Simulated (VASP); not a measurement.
Wanted: the native input for a VASP 6.6.1 run.

```yaml
Task: single point
Functional: PBE
Potentials_or_basis: VASP PAW PBE potentials, release 64 (Dy_3, Mg, F), 4f in core
Cutoff: 600 eV
k_mesh: 10 × 10 × 4
Occupations: gaussian, width 0.1 eV
Spin: no spin polarisation
Dipole_correction: no
Further_INCAR_settings: ALGO = Normal; EDIFF = 1e-06; NBANDS = 27
```

The structure of DyMgF lies in POSCAR:

```
DyMgF
1.0
    3.4910338943      0.0000000000      0.0000000000
    0.0000000000      3.4910338943      0.0000000000
    0.0000000000      0.0000000000     10.3439256866
Dy Mg F
2 2 2
Direct
    0.0000000000      0.5000000000      0.3778108790
    0.5000000000      0.0000000000      0.6221891210
    0.0000000000      0.5000000000      0.8841791405
    0.5000000000      0.0000000000      0.1158208595
    0.0000000000      0.0000000000      0.0000000000
    0.5000000000      0.5000000000      0.0000000000
```

The cell was generated, and may not be a known phase.

One way to write it, as run:

INCAR

```
  PREC = Accurate
  ENCUT = 600
  EDIFF = 1E-6
  ISMEAR = 0
  SIGMA = 0.1
  LREAL = False
  LASPH = True
  NELM = 200
  ALGO = Normal
  ISIF = 2
  LWAVE = False
  LCHARG = False
  GGA = PE
  NBANDS = 27
  GGA_COMPAT = False
  LMAXMIX = 6
```

KPOINTS

```
regular mesh
0
Gamma
  10 10 4
```

Potentials or basis: VASP PAW PBE potentials, release 64 (Dy_3, Mg, F), 4f in core.

Command:

```sh
$ cat potpaw_PBE.64/Dy_3/POTCAR potpaw_PBE.64/Mg/POTCAR potpaw_PBE.64/F/POTCAR > POTCAR
$ mpirun -np 1 vasp_std > vasp.out
```

Results of the run:

```yaml
Pressure: -0.1 GPa
Largest_force: 0.035 eV/Å
Band_gap_on_the_k_mesh: zero (bands 18 and 19 overlap by 0.60 eV)
```

Caveat: spin-orbit coupling is left out, which moves the levels of the heavy elements; the 4f electrons are frozen in the core, so they carry no moment and show no levels; the run has no spin polarisation.

It took 3.5 min on 1 thread of Intel(R) Xeon(R) Platinum 8488C (Sapphire Rapids), on a shared host, peak memory 0.42 GiB.
